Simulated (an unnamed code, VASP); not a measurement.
**ZnCu: VASP beside the unnamed code**

File INCAR:

```
SYSTEM = ZnCu
PREC = Accurate ; ENCUT = 520
EDIFF = 1E-8 ; ISMEAR = -1
SIGMA = 0.08 ; LREAL = .FALSE.
LASPH = .TRUE. ; NELM = 80
ALGO = Normal ; ISIF = 2
LWAVE = .FALSE. ; LCHARG = .FALSE.
GGA = PE ; LEFG = .TRUE.
NBANDS = 18
```

KPOINTS

```
regular mesh
0
G
  14 14 14
  0 0 0
```

File POSCAR:

```
ZnCu
1.0
    2.9645038796      0.0000000000      0.0000000000
    0.0000000000      2.9645038796      0.0000000000
    0.0000000000      0.0000000000      2.9645038796
Zn Cu
1 1
Direct
    0.5000000000      0.5000000000      0.5000000000
    0.0000000000      0.0000000000      0.0000000000
```

Input for the unnamed code:

```yaml
crystal:
  lattice:
    - [2.9645038796, 0.0, 0.0]
    - [0.0, 2.9645038796, 0.0]
    - [0.0, 0.0, 2.9645038796]
  atoms:
    - { symbol: Zn, position: [0.5, 0.5, 0.5] }
    - { symbol: Cu, position: [0.0, 0.0, 0.0] }
kpoints:
  mp_grid: { grid: [14, 14, 14] }
scf:
  occupations: { method: fermi_dirac, width: 0.08 }
hamiltonian:
  xc: pbe
  pseudopotentials: { kind: paw }
output:
  forces: true
  stress: true
  eigenvalues: true
  efg: { contact_densities: true }
```

Change from the starting cell: volume scaled by 1.02, PAW files.

Alike in both runs: task electric field gradients; functional PBE; k mesh 14 × 14 × 14; occupations fermi-dirac, width 0.08 eV; no spin polarisation.

|  | VASP | unnamed code |
| --- | --- | --- |
| version | VASP 6.6.1 | unnamed code |
| potentials or method | VASP PAW PBE potentials, release 64 (Zn, Cu) | PAW with the unnamed code's default frozen-core files, scalar-relativistic |
| plane-wave cutoff (eV) | 520 | 420 |
| valence electrons in the cell | 23 | 31 |

```csv
,VASP,unnamed code,unnamed code less VASP
pressure (GPa),0.4,-0.1,-0.54
```

With one functional, cell and mesh, what is left measures potentials, basis and numerics. VASP's potentials hold 23 valence electrons a cell and the unnamed code's 31, so a difference there can come from the potentials and not from the codes.
